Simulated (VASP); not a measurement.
Wanted: the native input for a VASP 6.6.1 run.

```
Task                   : single point
Functional             : PBEsol
Potentials or basis    : VASP PAW PBE potentials, release 64 (Cl, Se, Cu)
Cutoff                 : 600 eV
k mesh                 : 4 × 4 × 4
Occupations            : gaussian, width 0.05 eV
Spin                   : no spin polarisation
Dipole correction      : no
Further INCAR settings : ALGO = Normal; EDIFF = 1e-06; NBANDS = 31
```

The structure of Cu3SeCl lies in POSCAR:

```
Cu3SeCl
1.0
    5.5000000000      0.0000000000      0.0000000000
    0.0000000000      5.5000000000      0.0000000000
    0.0000000000      0.0000000000      5.5000000000
Cl Se Cu
1 1 3
Direct
    0.0000000000      0.0000000000      0.0000000000
    0.5000000000      0.5000000000      0.5000000000
    0.5000000000      0.5000000000      0.0000000000
    0.5000000000      0.0000000000      0.5000000000
    0.0000000000      0.5000000000      0.5000000000
```

One way to write it, as run:

INCAR

```
SYSTEM = Cu3SeCl
PREC = Accurate
ENCUT = 600
EDIFF = 1E-6
ISMEAR = 0
SIGMA = 0.05
LREAL = .False.
LASPH = .True.
NELM = 120
ALGO = Normal
ISIF = 2
LWAVE = .False.
LCHARG = .False.
GGA = PS
NBANDS = 31
GGA_COMPAT = .False.
```

KPOINTS

```
regular mesh
0
Gamma
  4 4 4
  0 0 0
```

Potentials or basis: VASP PAW PBE potentials, release 64 (Cl, Se, Cu).

Command:

```sh
$ cat potpaw_PBE.64/Cl/POTCAR potpaw_PBE.64/Se/POTCAR potpaw_PBE.64/Cu/POTCAR > POTCAR
$ mpirun -np 1 vasp_std > vasp.out
```

Results of the run:

The pressure is -9.5 GPa. The band gap on the k mesh is 0.07 eV (least direct gap 0.52 eV).

Caveat: the cell stands under tension; semilocal functionals underestimate gaps, and a narrow one can read as zero; the PAW data sets were made with another functional, which shifts forces and pressure a little.

Run time: 2.3 min on 1 thread of Intel Xeon 8481C, on a shared host, peak memory 0.34 GiB.
